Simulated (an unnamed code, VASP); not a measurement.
# Y: VASP beside the unnamed code

```
Y
1.0
     3.65354    0.00000    0.00000
    -1.82677    3.16406    0.00000
     0.00000    0.00000    5.69886
Y
2
Direct
  0.33333 0.66667 0.25000
  0.66667 0.33333 0.75000
```

Alike in both runs: task single point; functional PBE; k mesh 10 × 10 × 6; occupations fermi-dirac, width 1 eV; no spin polarisation.

```csv
,VASP,unnamed code
version,VASP 6.6.1,unnamed code
potentials or method,"VASP PAW PBE potentials, release 64 (Y_sv)","plane waves (420 eV) with PAW, scalar-relativistic"
plane-wave cutoff (eV),520,420
valence electrons in the cell,22,22
```

|  | VASP | unnamed code | unnamed code less VASP |
| --- | --- | --- | --- |
| pressure (GPa) | 5.3 | 5.5 | +0.26 |
| traceless stress, the component that is largest in VASP (GPa) | 1.65 | 1.65 | +0.004 |

Cost of the runs:

- unnamed code: 3.1 s of wall time on 1 thread of an Intel Xeon Platinum 8259CL (Skylake/Cascade Lake), started by `dft run input.yaml --threads 1 --pin off --max-ram 3584MiB --backend cpu --events-out ev --progress --plain --runs-dir out`.

Each run was timed once on a shared host, so it is rough. A time includes anything else that the run computed. The unnamed code was a development build. These times show the scale of the cost.
